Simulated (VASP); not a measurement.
# MgO (Fm-3m) in VASP: further runs

MgO is run at these levels: PBE; tasks: single point, relaxation of cell and atoms.

Program: VASP 6.6.1. These are calculated values, not measurements. Logs are shortened: lines on timing, memory, paths and dates and some standing lists are left out, and cuts for length are marked.

**1. The cell of the first run**

Symmetry: Fm-3m, No. 225, cubic system. Conventional cell: a = 4.089 Å, b = 4.089 Å, c = 4.089 Å, α = 90.00°, β = 90.00°, γ = 90.00°. Mg (site symmetry m-3m) has 6 O at 2.04 Å within 2.7 Å. Within 2.7 Å of O (site symmetry m-3m) lie 6 Mg at 2.04 Å.

**2. Single point, PBE**

File INCAR:

```
SYSTEM = MgO
ALGO     = Normal         ! electronic algorithm
EDIFF    = 1E-6           ! SCF threshold, eV
ENCUT    = 600            ! plane-wave cutoff, eV
GGA      = PE             ! functional
GGA_COMPAT= .FALSE.      
ISIF     = 2              ! what is computed and relaxed
ISMEAR   = 0              ! smearing method
LASPH    = .TRUE.         ! aspherical terms in the spheres
LCHARG   = .FALSE.        ! write CHGCAR
LREAL    = .FALSE.        ! projectors in reciprocal space
LWAVE    = .FALSE.        ! write WAVECAR
NBANDS   = 11             ! bands
NELM     = 120            ! most SCF steps
PREC     = Accurate       ! precision mode
SIGMA    = 0.02           ! smearing width, eV
```

File KPOINTS:

```
k-points
0
G
  10 10 10
  0 0 0
```

File POSCAR:

```
MgO
1.0
    0.0000000000      2.0444114166      2.0444114166
    2.0444114166      0.0000000000      2.0444114166
    2.0444114166      2.0444114166      0.0000000000
Mg O
1 1
Direct
    0.0000000000      0.0000000000      0.0000000000
    0.5000000000      0.5000000000      0.5000000000
```

Potentials or basis: VASP PAW PBE potentials, release 64 (Mg, O).

Run with:

```sh
> cat potpaw_PBE.64/Mg/POTCAR potpaw_PBE.64/O/POTCAR > POTCAR
> mpirun -np 1 vasp_std > vasp.out
```

OUTCAR:

```text
SYSTEM = MgO
   EDIFF = 1E-6
   ENCUT = 600
   GGA = PE
   ISIF = 2
   ISMEAR = 0
   LASPH = .TRUE.
   LREAL = .FALSE.
   NELM = 120
   PREC = Accurate

 ion  position               nearest neighbor table
   1  0.000  0.000  0.000-   2 2.04   2 2.04   2 2.04   2 2.04   2 2.04   2 2.04
   2  0.500  0.500  0.500-   1 2.04   1 2.04   1 2.04   1 2.04   1 2.04   1 2.04

  LATTYP: Found a face centered cubic cell.
 ALAT       =     4.0888228332

  Lattice vectors:

 A1 = (   0.0000000000,   2.0444114166,   2.0444114166)
 A2 = (   2.0444114166,   0.0000000000,   2.0444114166)
 A3 = (   2.0444114166,   2.0444114166,   0.0000000000)

Analysis of symmetry for initial positions (statically):
=====================================================================
 Subroutine PRICEL returns:
 Original cell was already a primitive cell.

 Routine SETGRP: Setting up the symmetry group for a
 face centered cubic supercell.

 Subroutine GETGRP returns: Found 48 space group operations
 (whereof 48 operations were pure point group operations)
 out of a pool of 48 trial point group operations.

The static configuration has the point symmetry O_h .

Analysis of symmetry for dynamics (positions and initial velocities):
=====================================================================
 Subroutine PRICEL returns:
 Original cell was already a primitive cell.

 Routine SETGRP: Setting up the symmetry group for a
 face centered cubic supercell.

 Subroutine GETGRP returns: Found 48 space group operations
 (whereof 48 operations were pure point group operations)
 out of a pool of 48 trial point group operations.

The dynamic configuration has the point symmetry O_h .

 Subroutine INISYM returns: Found 48 space group operations
 (whereof 48 operations are pure point group operations),
 and found     1 'primitive' translations

----------------------------------------------------------------------------------------

                                     Primitive cell

  volume of cell :      17.0897

  direct lattice vectors                    reciprocal lattice vectors
     0.000000000  2.044411417  2.044411417    -0.244569168  0.244569168  0.244569168
     2.044411417  0.000000000  2.044411417     0.244569168 -0.244569168  0.244569168
     2.044411417  2.044411417  0.000000000     0.244569168  0.244569168 -0.244569168

  length of vectors
     2.891234352  2.891234352  2.891234352     0.423606226  0.423606226  0.423606226

  position of ions in fractional coordinates (direct lattice)
     0.000000000  0.000000000  0.000000000
     0.500000000  0.500000000  0.500000000

  ion indices of the primitive-cell ions
   primitive index   ion index
                 1           1
                 2           2

----------------------------------------------------------------------------------------

 KPOINTS: k-points

Automatic generation of k-mesh.
 Grid dimensions read from file:
 generate k-points for:   10   10   10

 Generating k-lattice:

  Cartesian coordinates                     Fractional coordinates (reciprocal lattice)
    -0.024456917  0.024456917  0.024456917     0.100000000  0.000000000  0.000000000
     0.024456917 -0.024456917  0.024456917     0.000000000  0.100000000  0.000000000
     0.024456917  0.024456917 -0.024456917     0.000000000  0.000000000  0.100000000

  Length of vectors
     0.042360623  0.042360623  0.042360623

  Shift w.r.t. Gamma in fractional coordinates (k-lattice)
     0.000000000  0.000000000  0.000000000

 Subroutine IBZKPT returns following result:
 ===========================================

 Found     47 irreducible k-points:

 Following reciprocal coordinates:
            Coordinates               Weight
  0.000000  0.000000  0.000000      1.000000
  0.100000  0.000000  0.000000      8.000000
  0.200000  0.000000  0.000000      8.000000
  0.300000  0.000000  0.000000      8.000000
  0.400000  0.000000  0.000000      8.000000
  0.500000  0.000000  0.000000      4.000000
[... 16 lines left out ...]
  0.300000  0.300000  0.000000      6.000000
  0.400000  0.300000  0.000000     24.000000
 [... further k-points ...]
   k-points           NKPTS =     47   k-points in BZ     NKDIM =     47   number of bands    NBANDS=     11
   number of dos      NEDOS =    301   number of ions     NIONS =      2
   total plane-waves  NPLWV =  13824
   dimension x,y,z NGX =    24 NGY =   24 NGZ =   24
   dimension x,y,z NGXF=    48 NGYF=   48 NGZF=   48
   ions per type =               1   1
   NGX,Y,Z   is equivalent  to a cutoff of  13.80, 13.80, 13.80 a.u.
   NGXF,Y,Z  is equivalent  to a cutoff of  27.60, 27.60, 27.60 a.u.
 SYSTEM =  MgO
   PREC   = accura    normal or accurate (medium, high low for compatibility)
   ISTART =      0    job   : 0-new  1-cont  2-samecut
   ICHARG =      2    charge: 1-file 2-atom 10-const
   ISPIN  =      1    spin polarized calculation?
   LNONCOLLINEAR =      F non collinear calculations
   LSORBIT =      F    spin-orbit coupling
   LASPH  =      T    aspherical Exc in radial PAW
   ENCUT  =  600.0 eV  44.10 Ry    6.64 a.u.   5.77  5.77  5.77*2*pi/ulx,y,z
   NELM   =    120;   NELMIN=  2; NELMDL= -5     # of ELM steps
   EDIFF  = 0.1E-05   stopping-criterion for ELM
   LREAL  =      F    real-space projection
   EDIFFG = 0.1E-04   stopping-criterion for IOM
   NSW    =      0    number of steps for IOM
   IBRION =     -1    ionic relax: 0-MD 1-quasi-New 2-CG
   NFREE  =      0    steps in history (QN), initial steepest desc. (CG)
   ISIF   =      2    stress and relaxation
   ISYM   =      2    0-nonsym 1-usesym 2-fastsym
   POTIM  = 0.5000    time-step for ionic-motion
   TEBEG  =    0.0;   TEEND  =   0.0 temperature during run
   PSTRESS=    0.0 pullay stress
   NELECT =       8.0000    total number of electrons
   NUPDOWN=      -1.0000    fix difference up-down
   EMIN   =  10.00;   EMAX   =-10.00  energy-range for DOS
   EFERMI =   0.00;   METHOD = LEGACY
   ISMEAR =     0;   SIGMA  =   0.02  broadening in eV -4-tet -1-fermi 0-gaus
   EFERMI_NEDOS =   21; number of points for ismear=-14 and -15
   IALGO  =     38    algorithm
   IMIX   =      4    mixing-type and parameters
     AMIX     =   0.40;   BMIX     =  1.00
     AMIX_MAG =   1.60;   BMIX_MAG =  1.00
  volume/ion in A,a.u.               =       8.54        57.66
  Fermi-wavevector in a.u.,A,eV,Ry     =   1.271139  2.402105 21.984232  1.615796
  Thomas-Fermi vector in A             =   2.404089
   LORBIT       =      0    0 simple, 1 ext, 2 COOP (PROOUT), +10 PAW based schemes
   GGA     = PE    functional components
   LHFCALC =     F    Hartree Fock is set to
   AEXX    =    0.0000 exact exchange contribution
   IVDW    =     0    specifies the selected vdW correction
   LEPSILON=     F    determine dielectric tensor
   LRPA    =     F    only Hartree local field effects (RPA)
 non-spin polarized calculation
 Gauss-broadening in eV      SIGMA  =   0.02
  energy-cutoff  :      600.00
  volume of cell :       17.09
 maximum number of plane-waves:       588
   NGX = 11   NGY = 11   NGZ = 11

 number of electron       7.9999997 magnetization

 Free energy of the ion-electron system (eV)
  ---------------------------------------------------
  ext. energy  EPLUGINS =         0.00000000
  ---------------------------------------------------
  free energy    TOTEN  =       -11.78516844 eV

  energy without entropy =      -11.78516844  energy(sigma->0) =      -11.78516844

 E-fermi :   4.0054     XC(G=0): -11.5084

 val. band max:        3.8877631189   @ k =   0.0000   0.0000   0.0000
 cond. band min:       9.5322649716   @ k =   0.0000   0.0000   0.0000
 fundamental gap:      5.6445018527
 Fermi energy:         4.0053794554

 k-point     1 :       0.0000    0.0000    0.0000
  band No.  band energies     occupation
      1     -13.8576      2.00000
      2       3.8878      2.00000
      3       3.8878      2.00000
      4       3.8878      2.00000
      5       9.5323      0.00000
      6      20.1911      0.00000
      7      20.1911      0.00000
      8      20.1911      0.00000
      9      24.3487      0.00000
     10      26.2316      0.00000
     11      26.2316      0.00000

 k-point     2 :       0.1000    0.0000    0.0000
  band No.  band energies     occupation
      1     -13.7348      2.00000
      2       3.2171      2.00000
      3       3.8086      2.00000
      4       3.8086      2.00000
      5      10.1502      0.00000
      6      18.9151      0.00000
      7      20.4655      0.00000
      8      20.4655      0.00000
      9      25.6255      0.00000
     10      25.6255      0.00000
     11      26.1699      0.00000

 k-point     3 :       0.2000    0.0000    0.0000
  band No.  band energies     occupation
      1     -13.3954      2.00000
      2       1.8054      2.00000
      3       3.6087      2.00000
      4       3.6087      2.00000
      5      11.3289      0.00000
      6      17.4323      0.00000
      7      21.0641      0.00000
      8      21.0641      0.00000
      9      24.9770      0.00000
     10      24.9770      0.00000
     11      27.6137      0.00000

 k-point     4 :       0.3000    0.0000    0.0000
  band No.  band energies     occupation
      1     -12.9318      2.00000
      2       0.3519      2.00000
      3       3.3745      2.00000
      4       3.3745      2.00000
      5      12.1597      0.00000
      6      16.9321      0.00000
      7      21.3507      0.00000
      8      21.3507      0.00000
      9      25.4090      0.00000
     10      25.4090      0.00000
     11      27.0440      0.00000
[... 239 lines left out ...]
 k-point    22 :      -0.2000    0.2000    0.0000
  band No.  band energies     occupation
      1     -12.7956      2.00000
      2       0.5687      2.00000
      3       2.4037      2.00000
      4       3.3636      2.00000
      5      13.2364      0.00000
      6      16.2836      0.00000
      7      20.0349      0.00000
      8      22.7948      0.00000
      9      23.0357      0.00000
     10      26.3279      0.00000
     11      30.3530      0.00000

 k-point    23 :       0.3000    0.3000    0.0000
  band No.  band energies     occupation
      1     -12.6997      2.00000
      2       0.4925      2.00000
      3       2.8557      2.00000
      4       2.8557      2.00000
      5      13.7239      0.00000
      6      14.4942      0.00000
      7      19.3345      0.00000
      8      22.9319      0.00000
      9      22.9319      0.00000
     10      29.0513      0.00000
     11      33.1605      0.00000

 k-point    24 :       0.4000    0.3000    0.0000
  band No.  band energies     occupation
      1     -12.4063      2.00000
      2       0.0117      2.00000
      3       2.4506      2.00000
      4       2.6928      2.00000
      5      14.0747      0.00000
      6      14.6505      0.00000
      7      18.4727      0.00000
      8      23.2695      0.00000
      9      23.4943      0.00000
     10      29.8930      0.00000
     11      32.7169      0.00000

 [... further k-points ...]

------------------------ aborting loop because EDIFF is reached ----------------------------------------

  FORCE on cell =-STRESS in cart. coord.  units (eV):
  Direction    XX          YY          ZZ          XY          YZ          ZX
  --------------------------------------------------------------------------------------
  -------------------------------------------------------------------------------------
  Total        2.3023717      2.3023717      2.3023717      0.0000000     -0.0000000      0.0000000
  in kB      215.8495389    215.8495389    215.8495389      0.0000000     -0.0000000      0.0000000
  external PRESSURE =     215.8495389 kB  Pullay stress =       0.0000000 kB

 VOLUME and BASIS-vectors are now :
 -----------------------------------------------------------------------------
  energy-cutoff  :      600.00
  volume of cell :       17.09
      direct lattice vectors                 reciprocal lattice vectors
     0.000000000  2.044411417  2.044411417    -0.244569168  0.244569168  0.244569168
     2.044411417  0.000000000  2.044411417     0.244569168 -0.244569168  0.244569168
     2.044411417  2.044411417  0.000000000     0.244569168  0.244569168 -0.244569168

 POSITION                                       TOTAL-FORCE (eV/Angst)
 -----------------------------------------------------------------------------------
      0.00000      0.00000      0.00000        -0.000000     -0.000000      0.000000
      2.04441      2.04441      2.04441         0.000000      0.000000     -0.000000
 -----------------------------------------------------------------------------------
    total drift:                               -0.000000     -0.000000      0.000000

  FREE ENERGIE OF THE ION-ELECTRON SYSTEM (eV)
  ---------------------------------------------------
  free  energy   TOTEN  =       -11.7851684445 eV

  energy  without entropy=      -11.7851684445  energy(sigma->0) =      -11.78516844
```

Run time: 4.7 s. Hardware: 1 thread of Intel Xeon 8481C, shared host; peak memory 0.14 GiB.

What came out:

* Free energy: -11.7852 eV
* Pressure: 21.6 GPa
* Band gap on the k mesh: 5.64 eV

Caveat: the cell stands under pressure.

**3. Relaxation of cell and atoms, PBE, target pressure 22.6 GPa, at which the enthalpy is minimised**

This run uses another cell than the first one, of 8.65 Å³/atom.

File INCAR:

```
SYSTEM = MgO
ALGO = Normal
EDIFF = 1E-7
EDIFFG = -0.003
ENCUT = 600
GGA = PE
GGA_COMPAT = .FALSE.
IBRION = 2
ISIF = 3
ISMEAR = 0
LASPH = .TRUE.
LCHARG = .FALSE.
LREAL = .FALSE.
LWAVE = .FALSE.
NELM = 120
NELMIN = 4
NSW = 50
PREC = Accurate
PSTRESS = 226.0
SIGMA = 0.02
```

KPOINTS is that of step 2.

File POSCAR:

```
MgO
1.0
    0.0000000000      2.0525385791      2.0525385791
    2.0525385791      0.0000000000      2.0525385791
    2.0525385791      2.0525385791      0.0000000000
Mg O
1 1
Direct
    0.0000000000      0.0000000000      0.0000000000
    0.5000000000      0.5000000000      0.5000000000
```

Potentials or basis: VASP PAW PBE potentials, release 64 (Mg, O).

Run with:

```sh
> cat potpaw_PBE.64/Mg/POTCAR potpaw_PBE.64/O/POTCAR > POTCAR
> mpirun -np 1 vasp_std > vasp.out
```

Run time: 11 s. Hardware: 1 thread of Intel Xeon 8481C, shared host; peak memory 0.15 GiB.

Results (log left out):

- Free energy: -11.7761 eV
- Relaxed volume: 8.51 Å³/atom
- Relaxed cell: a = 2.887 Å, b = 2.887 Å, c = 2.887 Å, α = 60.00°, β = 60.00°, γ = 60.00°
- Space group after relaxing (to 0.1 Å): Fm-3m (No. 225)
- Energy change on relaxing (the run minimises the enthalpy): +17.7 meV/atom
- Ionic steps: 3
- Pressure after relaxing: 22.6 GPa
- Band gap on the k mesh: 5.69 eV

Step by step:
| step | energy change (eV) | largest force (eV/Å) | pressure (GPa) | volume (Å³) |
| --- | --- | --- | --- | --- |
| 1 | 0.0000 | 0.0000 | 18.85 | 17.29 |
| 2 | 0.0698 | 0.0000 | 25.91 | 16.79 |
| 3 | 0.0354 | 0.0000 | 22.59 | 17.02 |

Final structure:
```
Mg O
1.0
     0.00000    2.04164    2.04164
     2.04164    0.00000    2.04164
     2.04164    2.04164    0.00000
Mg O
1 1
Direct
  0.00000 0.00000 0.00000
  0.50000 0.50000 0.50000
```

Levels at points of the mesh, in eV from the valence-band top:
| k point | band 1 | band 2 | band 3 | band 4 | band 5 | band 6 | band 7 | band 8 |
| --- | --- | --- | --- | --- | --- | --- | --- | --- |
| (0.00, 0.00, 0.00) | -17.77 | 0.00 | 0.00 | 0.00 | 5.69 | 16.33 | 16.33 | 16.33 |
| (0.50, 0.00, 0.00) | -16.23 | -5.04 | -0.77 | -0.77 | 8.51 | 13.69 | 17.30 | 17.30 |
| (0.50, 0.50, 0.00) | -15.94 | -4.48 | -1.48 | -1.48 | 9.22 | 11.03 | 14.13 | 20.45 |

Caveat: the cell is relaxed towards a set pressure, so the run minimises the enthalpy, not the energy.
